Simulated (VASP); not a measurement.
# TaAlMo3 in VASP: single point with PBE

Aim: the single point of TaAlMo3 with PBE.

Everything below comes from runs of VASP 6.6.1. Logs are shortened: lines on timing, memory, paths and dates and some standing lists are left out, and cuts for length are marked.

### Step 1. The cell of the first run

The typed cell holds 10 atoms: a = 4.530 Å, b = 4.530 Å, c = 10.477 Å, α = 64.50°, β = 64.51°, γ = 60.15°.

### Step 2. Single point, PBE

INCAR

```
SYSTEM = TaAlMo3
ALGO = Fast
EDIFF = 1E-7
ENCUT = 520
GGA = PE
ISIF = 2
ISMEAR = 0
LASPH = .True.
LCHARG = .False.
LREAL = .False.
LWAVE = .False.
NBANDS = 67
NELM = 60
PREC = Accurate
SIGMA = 0.1
```

KPOINTS

```
k-points
0
Gamma
  4 4 2
  0 0 0
```

POSCAR

```
TaAlMo3
1.0
    4.4655109747      0.2277926411      0.7249727216
    1.9699437690      4.0204492462      0.6925134234
    2.8687336815      1.9739392055      9.8808480266
Ta Al Mo
2 2 6
Direct
    0.0047575870      0.0048715764      1.0428850473
    1.0048320539      1.0047536993      0.5428901591
    0.5968342560      0.5968969766      0.1546529631
    0.5968726761      0.5968002150      0.6546691449
    1.1993206039      0.1993086384      0.2509395030
   -0.1942755437      0.8056862152      0.8412044501
    0.3932693505      0.3934205098     -0.0396917104
    0.3933751502      0.3933126001      0.4602746291
    0.8056715692     -0.1942820211      0.3412134211
    0.1993422970      1.1992315903      0.7509623925
```

Potentials or basis: VASP PAW PBE potentials, release 64 (Ta_pv, Al, Mo_sv).

Started as:

```
$ cat potpaw_PBE.64/Ta_pv/POTCAR potpaw_PBE.64/Al/POTCAR potpaw_PBE.64/Mo_sv/POTCAR > POTCAR
$ mpirun -np 1 vasp_std > vasp.out
```

OUTCAR:

```text
SYSTEM = TaAlMo3
   EDIFF = 1E-7
   ENCUT = 520
   GGA = PE
   ISIF = 2
   ISMEAR = 0
   LASPH = .True.
   LREAL = .False.
   NELM = 60
   PREC = Accurate

 ion  position               nearest neighbor table
   1  0.005  0.005  0.043-  10 2.65   9 2.71   7 2.72   7 2.72   7 2.72   3 2.81   3 2.81   3 2.81
                             6 3.19   6 3.20   6 3.20   5 3.22   5 3.23   5 3.23
   2  0.005  0.005  0.543-   5 2.65   6 2.71   8 2.72   8 2.72   8 2.72   4 2.81   4 2.81   4 2.81
                             9 3.19   9 3.20   9 3.20  10 3.22  10 3.23  10 3.23
   3  0.597  0.597  0.155-   5 2.76   5 2.76   5 2.76   8 2.78   1 2.81   1 2.81   1 2.81   6 2.85
                             9 3.11   9 3.12   9 3.12   7 3.15   7 3.16   7 3.16
   4  0.597  0.597  0.655-  10 2.76  10 2.76  10 2.76   7 2.78   2 2.81   2 2.81   2 2.81   9 2.85
                             6 3.11   6 3.12   6 3.12   8 3.15   8 3.16   8 3.16
   5  0.199  0.199  0.251-   7 2.64   2 2.65   9 2.74   9 2.74   9 2.74   3 2.76   3 2.76   3 2.76
                             1 3.22   8 3.23   1 3.23   1 3.23   8 3.24   8 3.24
   6  0.806  0.806  0.841-   2 2.71  10 2.74  10 2.74  10 2.74   7 2.83   7 2.83   7 2.84   3 2.85
                             4 3.11   4 3.12   4 3.12   1 3.19   1 3.20   1 3.20
   7  0.393  0.393  0.960-   5 2.64   1 2.72   1 2.72   1 2.72   4 2.78   6 2.83   6 2.83   6 2.84
                             3 3.15   3 3.16   3 3.16  10 3.23  10 3.24  10 3.24
   8  0.393  0.393  0.460-  10 2.64   2 2.72   2 2.72   2 2.72   3 2.78   9 2.83   9 2.83   9 2.83
                             4 3.15   4 3.16   4 3.16   5 3.23   5 3.24   5 3.24
   9  0.806  0.806  0.341-   1 2.71   5 2.74   5 2.74   5 2.74   8 2.83   8 2.83   8 2.83   4 2.85
                             3 3.11   3 3.12   3 3.12   2 3.19   2 3.20   2 3.20
  10  0.199  0.199  0.751-   8 2.64   1 2.65   6 2.74   6 2.74   6 2.74   4 2.76   4 2.76   4 2.76
                             2 3.22   7 3.23   2 3.23   2 3.23   7 3.24   7 3.24

  LATTYP: Found a triclinic cell.
 ALAT       =     4.5401710770
 B/A-ratio  =     0.9978415722
 C/A-ratio  =     2.3115011818
 COS(alpha) =     0.0000128532
 COS(beta)  =     0.4326324752
 COS(gamma) =     0.5012274556

  Lattice vectors:

 A1 = (   2.4955672057,  -3.7926566051,   0.0324592982)
 A2 = (  -1.9699437690,  -4.0204492462,  -0.6925134234)
 A3 = (   6.0622882679,  -1.5183539233,  -8.4309025834)

Analysis of symmetry for initial positions (statically):
=====================================================================
 Subroutine PRICEL returns:
 Original cell was already a primitive cell.

 Routine SETGRP: Setting up the symmetry group for a
 triclinic supercell.

 Subroutine GETGRP returns: Found  1 space group operations
 (whereof  1 operations were pure point group operations)
 out of a pool of  2 trial point group operations.

The static configuration has the point symmetry C_1 .

Analysis of symmetry for dynamics (positions and initial velocities):
=====================================================================
[... 141 lines left out ...]
     AMIX_MAG =   1.60;   BMIX_MAG =  1.00
  volume/ion in A,a.u.               =      16.18       109.17
  Fermi-wavevector in a.u.,A,eV,Ry     =   1.448276  2.736846 28.538282  2.097505
  Thomas-Fermi vector in A             =   2.566136
   LORBIT       =      0    0 simple, 1 ext, 2 COOP (PROOUT), +10 PAW based schemes
   GGA     = PE    functional components
   LHFCALC =     F    Hartree Fock is set to
   AEXX    =    0.0000 exact exchange contribution
   IVDW    =     0    specifies the selected vdW correction
   LEPSILON=     F    determine dielectric tensor
   LRPA    =     F    only Hartree local field effects (RPA)
 non-spin polarized calculation
 RMM-DIIS sequential band-by-band and
 Gauss-broadening in eV      SIGMA  =   0.10
  energy-cutoff  :      520.00
  volume of cell :      161.77
 maximum number of plane-waves:      4401
 NGX is ok and might be reduce to    36

 number of electron     112.0000000 magnetization

 Free energy of the ion-electron system (eV)
  ---------------------------------------------------
  ext. energy  EPLUGINS =         0.00000000
  ---------------------------------------------------
  free energy    TOTEN  =       -97.61115980 eV

  energy without entropy =      -97.56740768  energy(sigma->0) =      -97.58928374

 E-fermi :   9.8634     XC(G=0): -12.6079

 val. band max:        9.8581227418   @ k =   0.5000   0.5000   0.5000
 cond. band min:       9.8702673280   @ k =   0.5000   0.0000   0.5000
 fundamental gap:      0.0121445862
 Fermi energy:         9.8633685365

 k-point     1 :       0.0000    0.0000    0.0000
  band No.  band energies     occupation
      1     -50.8861      2.00000
      2     -50.8759      2.00000
      3     -50.6656      2.00000
      4     -50.6473      2.00000
      5     -50.5666      2.00000
      6     -50.5591      2.00000
[... 1389 lines left out ...]
     66      12.0700      0.00000
     67      12.1101      0.00000

------------------------ aborting loop because EDIFF is reached ----------------------------------------

  FORCE on cell =-STRESS in cart. coord.  units (eV):
  Direction    XX          YY          ZZ          XY          YZ          ZX
  --------------------------------------------------------------------------------------
  -------------------------------------------------------------------------------------
  Total        0.2096572      0.0971729      0.2110520      0.1101374      0.0490510      0.0885457
  in kB        2.0765019      0.9624264      2.0903161      1.0908310      0.4858142      0.8769804
  external PRESSURE =       1.7097481 kB  Pullay stress =       0.0000000 kB

 VOLUME and BASIS-vectors are now :
 -----------------------------------------------------------------------------
  energy-cutoff  :      520.00
  volume of cell :      161.77
      direct lattice vectors                 reciprocal lattice vectors
     4.465510975  0.227792641  0.724972722     0.237122694 -0.108045216 -0.047259827
     1.969943769  4.020449246  0.692513423    -0.005067386  0.259901309 -0.050450366
     2.868733682  1.973939206  9.880848027    -0.017042895 -0.010288116  0.108209299

 POSITION                                       TOTAL-FORCE (eV/Angst)
 -----------------------------------------------------------------------------------
      0.15387      0.10532      0.43056         0.001999      0.000094     -0.009641
      1.58835      1.09184      5.37101         0.001198      0.002177     -0.010962
      4.28468      2.84102      2.37415         0.002051      0.000642     -0.010189
      5.71908      3.82765      7.31469         0.002259      0.000587     -0.010099
      2.00257      1.34205      2.76202        -0.004928     -0.002344      0.017025
      7.59832      5.08325      9.45389         0.001822      0.001967     -0.001155
      5.28603      3.56690     10.04622        -0.000757     -0.002755      0.003762
      3.85183      2.57946      5.10546        -0.002132      0.000684      0.006993
      6.16380      4.09641      4.51354         0.003127     -0.000123     -0.001231
      3.43695      2.32876      7.70263        -0.004639     -0.000929      0.015496
 -----------------------------------------------------------------------------------
    total drift:                               -0.000007     -0.000012     -0.000042

  FREE ENERGIE OF THE ION-ELECTRON SYSTEM (eV)
  ---------------------------------------------------
  free  energy   TOTEN  =       -97.6111598041 eV

  energy  without entropy=      -97.5674076771  energy(sigma->0) =      -97.58928374
```

Run time: 5.4 min. Hardware: 1 thread of Intel Xeon Platinum 8488C (Sapphire Rapids), shared host; peak memory 0.41 GiB.

Results:

| Item | Value |
| --- | --- |
| Free energy | -97.6112 eV |
| Pressure | 0.2 GPa |
| Largest force | 0.018 eV/Å |
| Band gap on the k mesh | zero (bands 56 and 57 overlap by 1.03 eV) |

Forces in eV/Å, atoms in the order of the input:
```
Ta   0.002  0.000 -0.010
Ta   0.001  0.002 -0.011
Al   0.002  0.001 -0.010
Al   0.002  0.001 -0.010
Mo  -0.005 -0.002  0.017
Mo   0.002  0.002 -0.001
Mo  -0.001 -0.003  0.004
Mo  -0.002  0.001  0.007
Mo   0.003  0.000 -0.001
Mo  -0.005 -0.001  0.015
```

Caveat: the k points lie up to 0.42 Å⁻¹ apart, too coarse for converged energies and pressures of a metal; spin-orbit coupling is left out, which moves the levels of the heavy elements.
